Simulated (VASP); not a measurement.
# SiO2 (P4_12_12) in VASP: electric field gradients with r2SCAN

Aim: the electric field gradients of SiO2 with r2SCAN.

Program: VASP 6.6.1. These are calculated values, not measurements. Logs are shortened: lines on timing, memory, paths and dates and some standing lists are left out, and cuts for length are marked.

## (1) The cell of the first run

The structure is tetragonal, space group P4_12_12 (No. 92). Conventional cell: a = 4.988 Å, b = 4.988 Å, c = 6.970 Å, α = 90.00°, β = 90.00°, γ = 90.00°. Si (site symmetry 2) has 4 O at 1.63 Å within 2.2 Å. O (site symmetry 1) has 2 Si at 1.63 Å within 2.2 Å.

## (2) Electric field gradients, r2SCAN

POSCAR

```
SiO2
1.0
    4.9877000000      0.0000000000      0.0000000000
    0.0000000000      4.9877000000      0.0000000000
    0.0000000000      0.0000000000      6.9697000000
Si O
4 8
Direct
    0.3033703346      0.3033703346      0.0000000000
    0.1966296654      0.8033703346      0.2500000000
    0.6966296654      0.6966296654      0.5000000000
    0.8033703346      0.1966296654      0.7500000000
    0.2375624191      0.1128706770      0.1832718655
    0.3871293230      0.7375624191      0.4332718655
    0.7624375809      0.8871293230      0.6832718655
    0.6128706770      0.2624375809      0.9332718655
    0.7375624191      0.3871293230      0.5667281345
    0.8871293230      0.7624375809      0.3167281345
    0.2624375809      0.6128706770      0.0667281345
    0.1128706770      0.2375624191      0.8167281345
```

INCAR.step1

```
SYSTEM = SiO2
PREC     = Accurate       ! precision mode
ENCUT    = 520            ! plane-wave cutoff, eV
ISMEAR   = -1             ! smearing method
SIGMA    = 0.02           ! smearing width, eV
LREAL    = .FALSE.        ! projectors in reciprocal space
LASPH    = .TRUE.         ! aspherical terms in the spheres
NELM     = 60             ! most SCF steps
NBANDS   = 44             ! bands
GGA      = PE             ! functional
ALGO     = Normal         ! electronic algorithm
EDIFF    = 1E-4           ! SCF threshold, eV
LWAVE    = .TRUE.         ! write WAVECAR
LCHARG   = .FALSE.        ! write CHGCAR
```

INCAR.step2

```
SYSTEM = SiO2
PREC     = Accurate       ! precision mode
ENCUT    = 520            ! plane-wave cutoff, eV
EDIFF    = 1E-8           ! SCF threshold, eV
ISMEAR   = -1             ! smearing method
SIGMA    = 0.02           ! smearing width, eV
LREAL    = .FALSE.        ! projectors in reciprocal space
LASPH    = .TRUE.         ! aspherical terms in the spheres
NELM     = 60             ! most SCF steps
ALGO     = Normal         ! electronic algorithm
ISIF     = 2              ! what is computed and relaxed
LWAVE    = .FALSE.        ! write WAVECAR
LCHARG   = .FALSE.        ! write CHGCAR
METAGGA  = R2SCAN         ! meta-GGA
LMIXTAU  = .TRUE.       
LEFG     = .TRUE.       
NBANDS   = 44             ! bands
ISTART   = 1
```

KPOINTS

```
regular mesh
0
G
  5 5 4
  0 0 0
```

Potentials or basis: VASP PAW PBE potentials, release 64 (Si, O).

On the command line:

```bash
$ cat potpaw_PBE.64/Si/POTCAR potpaw_PBE.64/O/POTCAR > POTCAR
$ cp INCAR.step1 INCAR
$ mpirun -np 1 vasp_std > vasp.out
$ cp INCAR.step2 INCAR
$ mpirun -np 1 vasp_std > vasp.out
```

OUTCAR:

```text
SYSTEM = SiO2
   PREC = Accurate
   ENCUT = 520
   EDIFF = 1E-8
   ISMEAR = -1
   LREAL = .FALSE.
   LASPH = .TRUE.
   NELM = 60
   ISIF = 2
   METAGGA = R2SCAN
   ISTART = 1

 ion  position               nearest neighbor table
   1  0.303  0.303  0.000-   8 1.63  11 1.63   5 1.63  12 1.63   2 3.09   4 3.09   2 3.09   4 3.09

   2  0.197  0.803  0.250-   5 1.63  10 1.63   6 1.63  11 1.63   1 3.09   3 3.09   1 3.09   3 3.09

   3  0.697  0.697  0.500-   6 1.63   9 1.63   7 1.63  10 1.63   2 3.09   4 3.09   4 3.09   2 3.09

   4  0.803  0.197  0.750-   7 1.63  12 1.63   9 1.63   8 1.63   1 3.09   3 3.09   3 3.09   1 3.09

   5  0.238  0.113  0.183-   2 1.63   1 1.63
   6  0.387  0.738  0.433-   3 1.63   2 1.63
   7  0.762  0.887  0.683-   4 1.63   3 1.63
   8  0.613  0.262  0.933-   1 1.63   4 1.63
   9  0.738  0.387  0.567-   3 1.63   4 1.63
  10  0.887  0.762  0.317-   2 1.63   3 1.63
  11  0.262  0.613  0.067-   1 1.63   2 1.63
  12  0.113  0.238  0.817-   4 1.63   1 1.63

  LATTYP: Found a simple tetragonal cell.
 ALAT       =     4.9877000000
 C/A-ratio  =     1.3973775488

  Lattice vectors:

 A1 = (   4.9877000000,   0.0000000000,   0.0000000000)
 A2 = (   0.0000000000,   4.9877000000,   0.0000000000)
 A3 = (   0.0000000000,   0.0000000000,   6.9697000000)

Analysis of symmetry for initial positions (statically):
=====================================================================
 Subroutine PRICEL returns:
 Original cell was already a primitive cell.

 Routine SETGRP: Setting up the symmetry group for a
 simple tetragonal supercell.

 Subroutine GETGRP returns: Found  8 space group operations
 (whereof  2 operations were pure point group operations)
 out of a pool of 16 trial point group operations.

The static configuration has the point symmetry C_2 .
 The point group associated with its full space group is D_4 .

Analysis of symmetry for dynamics (positions and initial velocities):
=====================================================================
 Subroutine PRICEL returns:
 Original cell was already a primitive cell.

 Routine SETGRP: Setting up the symmetry group for a
 simple tetragonal supercell.

 Subroutine GETGRP returns: Found  8 space group operations
 (whereof  2 operations were pure point group operations)
 out of a pool of 16 trial point group operations.

The dynamic configuration has the point symmetry C_2 .
 The point group associated with its full space group is D_4 .

 Subroutine INISYM returns: Found  8 space group operations
 (whereof  2 operations are pure point group operations),
 and found     1 'primitive' translations

----------------------------------------------------------------------------------------

                                     Primitive cell

  volume of cell :     173.3863

  direct lattice vectors                    reciprocal lattice vectors
     4.987700000  0.000000000  0.000000000     0.200493213  0.000000000  0.000000000
     0.000000000  4.987700000  0.000000000     0.000000000  0.200493213  0.000000000
     0.000000000  0.000000000  6.969700000     0.000000000  0.000000000  0.143478198

  length of vectors
     4.987700000  4.987700000  6.969700000     0.200493213  0.200493213  0.143478198

  position of ions in fractional coordinates (direct lattice)
     0.303370335  0.303370335  0.000000000
     0.196629665  0.803370335  0.250000000
     0.696629665  0.696629665  0.500000000
     0.803370335  0.196629665  0.750000000
     0.237562419  0.112870677  0.183271865
     0.387129323  0.737562419  0.433271865
     0.762437581  0.887129323  0.683271865
     0.612870677  0.262437581  0.933271865
     0.737562419  0.387129323  0.566728135
     0.887129323  0.762437581  0.316728135
     0.262437581  0.612870677  0.066728135
     0.112870677  0.237562419  0.816728135

  ion indices of the primitive-cell ions
   primitive index   ion index
                 1           1
                 2           2
                 3           3
                 4           4
                 5           5
                 6           6
                 7           7
                 8           8
                 9           9
                10          10
[... 78 lines left out ...]
   NELECT =      64.0000    total number of electrons
   NUPDOWN=      -1.0000    fix difference up-down
   EMIN   =  10.00;   EMAX   =-10.00  energy-range for DOS
   EFERMI =   0.00;   METHOD = LEGACY
   ISMEAR =    -1;   SIGMA  =   0.02  broadening in eV -4-tet -1-fermi 0-gaus
   EFERMI_NEDOS =   21; number of points for ismear=-14 and -15
   IALGO  =     38    algorithm
   IMIX   =      4    mixing-type and parameters
     AMIX     =   0.40;   BMIX     =  1.00
     AMIX_MAG =   1.60;   BMIX_MAG =  1.00
  volume/ion in A,a.u.               =      14.45        97.51
  Fermi-wavevector in a.u.,A,eV,Ry     =   1.174347  2.219195 18.763682  1.379092
  Thomas-Fermi vector in A             =   2.310746
   LORBIT       =      0    0 simple, 1 ext, 2 COOP (PROOUT), +10 PAW based schemes
   METAGGA = R2SCAN    functional components
   LHFCALC =     F    Hartree Fock is set to
   AEXX    =    0.0000 exact exchange contribution
   IVDW    =     0    specifies the selected vdW correction
   LEPSILON=     F    determine dielectric tensor
   LRPA    =     F    only Hartree local field effects (RPA)
 non-spin polarized calculation
  energy-cutoff  :      520.00
  volume of cell :      173.39
 maximum number of plane-waves:      4702
 NGX is ok and might be reduce to    40

 number of electron      63.9999990 magnetization

 Free energy of the ion-electron system (eV)
  ---------------------------------------------------
  ext. energy  EPLUGINS =         0.00000000
  ---------------------------------------------------
  free energy    TOTEN  =      -119.12325295 eV

  energy without entropy =     -119.12325295  energy(sigma->0) =     -119.12325295

 E-fermi :   0.0716     XC(G=0):  -8.8628

 val. band max:       -0.3861347124   @ k =   0.0000   0.0000   0.0000
 cond. band min:       5.8582436274   @ k =   0.0000   0.0000   0.0000
 fundamental gap:      6.2443783398
 Fermi energy:         0.0716053889

 k-point     1 :       0.0000    0.0000    0.0000
  band No.  band energies     occupation
      1     -20.7154      2.00000
      2     -19.8391      2.00000
      3     -19.8391      2.00000
      4     -18.7465      2.00000
      5     -18.6772      2.00000
      6     -18.6767      2.00000
[... 835 lines left out ...]
     43      11.1538      0.00000
     44      11.1538      0.00000

------------------------ aborting loop because EDIFF is reached ----------------------------------------

  FORCE on cell =-STRESS in cart. coord.  units (eV):
  Direction    XX          YY          ZZ          XY          YZ          ZX
  --------------------------------------------------------------------------------------
  -------------------------------------------------------------------------------------
  Total       -3.4919026     -3.4919026     -4.3371610      0.0000000      0.0000000     -0.0000000
  in kB      -32.2669539    -32.2669539    -40.0775716      0.0000000      0.0000000     -0.0000000
  external PRESSURE =     -34.8704931 kB  Pullay stress =       0.0000000 kB

 VOLUME and BASIS-vectors are now :
 -----------------------------------------------------------------------------
  energy-cutoff  :      520.00
  volume of cell :      173.39
      direct lattice vectors                 reciprocal lattice vectors
     4.987700000  0.000000000  0.000000000     0.200493213  0.000000000  0.000000000
     0.000000000  4.987700000  0.000000000     0.000000000  0.200493213  0.000000000
     0.000000000  0.000000000  6.969700000     0.000000000  0.000000000  0.143478198

 POSITION                                       TOTAL-FORCE (eV/Angst)
 -----------------------------------------------------------------------------------
      1.51312      1.51312      0.00000         0.047890      0.047890      0.000000
      0.98073      4.00697      1.74242        -0.047890      0.047890      0.000000
      3.47458      3.47458      3.48485        -0.047890     -0.047890      0.000000
      4.00697      0.98073      5.22727         0.047890     -0.047890     -0.000000
      1.18489      0.56297      1.27735         0.034039     -0.150247     -0.241428
      1.93088      3.67874      3.01977         0.150247      0.034039     -0.241428
      3.80281      4.42473      4.76220        -0.034039      0.150247     -0.241428
      3.05682      1.30896      6.50462        -0.150247     -0.034039     -0.241428
      3.67874      1.93088      3.94993         0.034039      0.150247      0.241428
      4.42473      3.80281      2.20750         0.150247     -0.034039      0.241428
      1.30896      3.05682      0.46508        -0.034039     -0.150247      0.241428
      0.56297      1.18489      5.69235        -0.150247      0.034039      0.241428
 -----------------------------------------------------------------------------------
    total drift:                               -0.000000      0.000000      0.000000

  FREE ENERGIE OF THE ION-ELECTRON SYSTEM (eV)
  ---------------------------------------------------
  free  energy   TOTEN  =      -119.1232529465 eV

  energy  without entropy=     -119.1232529465  energy(sigma->0) =     -119.12325295

 Electric field gradients (V/A^2)
---------------------------------------------------------------------
 ion       V_xx      V_yy      V_zz      V_xy      V_xz      V_yz
---------------------------------------------------------------------
   1       0.327     0.327    -0.653     0.321     2.524    -2.524
   2       0.327     0.327    -0.653    -0.321     2.524     2.524
   3       0.327     0.327    -0.653     0.321    -2.524     2.524
   4       0.327     0.327    -0.653    -0.321    -2.524    -2.524
   5     -48.870    44.178     4.692    18.958   -14.438   -57.547
   6      44.178   -48.870     4.692   -18.958    57.547   -14.438
   7     -48.870    44.178     4.692    18.958    14.438    57.547
   8      44.178   -48.870     4.692   -18.958   -57.547    14.438
   9     -48.870    44.178     4.692   -18.958    14.438   -57.547
  10      44.178   -48.870     4.692    18.958   -57.547   -14.438
  11     -48.870    44.178     4.692   -18.958   -14.438    57.547
  12      44.178   -48.870     4.692    18.958    57.547    14.438
---------------------------------------------------------------------

 Electric field gradients after diagonalization (V/A^2)
 (convention: |V_zz| > |V_xx| > |V_yy|)
----------------------------------------------------------------------
 ion       V_xx      V_yy      V_zz     asymmetry (V_yy - V_xx)/ V_zz
----------------------------------------------------------------------
   1       3.261     0.647    -3.908       0.669
   2       3.261     0.647    -3.908       0.669
   3       3.261     0.647    -3.908       0.669
   4       3.261     0.647    -3.908       0.669
   5     -53.005   -36.374    89.379       0.186
   6     -53.005   -36.374    89.379       0.186
   7     -53.005   -36.374    89.379       0.186
   8     -53.005   -36.374    89.379       0.186
   9     -53.005   -36.374    89.379       0.186
  10     -53.005   -36.374    89.379       0.186
  11     -53.005   -36.374    89.379       0.186
  12     -53.005   -36.374    89.379       0.186
----------------------------------------------------------------------

           NMR quadrupolar parameters

 Cq : quadrupolar parameter    Cq=e*Q*V_zz/h
 eta: asymmetry parameters     (V_yy - V_xx)/ V_zz
 Q  : nuclear electric quadrupole moment in mb (millibarn)
----------------------------------------------------------------------
 ion       Cq(MHz)       eta       Q (mb)
----------------------------------------------------------------------
   1      -0.009       0.669       1.000
   2      -0.009       0.669       1.000
   3      -0.009       0.669       1.000
   4      -0.009       0.669       1.000
   5       0.216       0.186       1.000
   6       0.216       0.186       1.000
   7       0.216       0.186       1.000
   8       0.216       0.186       1.000
   9       0.216       0.186       1.000
  10       0.216       0.186       1.000
  11       0.216       0.186       1.000
  12       0.216       0.186       1.000
----------------------------------------------------------------------
```

Run time: 8.7 min. Hardware: 1 thread of Intel Xeon Platinum 8488C (Sapphire Rapids), shared host; peak memory 0.34 GiB.

Results:

- Free energy: -119.1233 eV
- Pressure: -3.5 GPa
- Largest force: 0.286 eV/Å
- Band gap on the k mesh: 6.24 eV
- Largest electric field gradient by atom: Si -3.9; O +89.4 V/Å²

Forces on the atoms (eV/Å):
```
Si   0.048  0.048  0.000
Si  -0.048  0.048  0.000
Si  -0.048 -0.048  0.000
Si   0.048 -0.048  0.000
O    0.034 -0.150 -0.241
O    0.150  0.034 -0.241
O   -0.034  0.150 -0.241
O   -0.150 -0.034 -0.241
O    0.034  0.150  0.241
O    0.150 -0.034  0.241
O   -0.034 -0.150  0.241
O   -0.150  0.034  0.241
```

Stress tensor (GPa, compression positive):
```
-3.23  0.00  0.00
 0.00 -3.23  0.00
 0.00  0.00 -4.01
```

Electric field gradients, principal values (V/Å²):
| atom | least | middle | greatest (by size) |
| --- | --- | --- | --- |
| 1 Si | 0.647 | 3.261 | -3.908 |
| 2 Si | 0.647 | 3.261 | -3.908 |
| 3 Si | 0.647 | 3.261 | -3.908 |
| 4 Si | 0.647 | 3.261 | -3.908 |
| 5 O | -36.374 | -53.005 | 89.379 |
| 6 O | -36.374 | -53.005 | 89.379 |
| 7 O | -36.374 | -53.005 | 89.379 |
| 8 O | -36.374 | -53.005 | 89.379 |
| 9 O | -36.374 | -53.005 | 89.379 |
| 10 O | -36.374 | -53.005 | 89.379 |
| 11 O | -36.374 | -53.005 | 89.379 |
| 12 O | -36.374 | -53.005 | 89.379 |

Caveat: the cell stands under tension; without QUAD_EFG the Cq values of the log hold for a quadrupole moment of 1 mb, not for the nuclei; the PAW data sets were made with another functional, which shifts forces and pressure a little. A k mesh can miss the band edges.
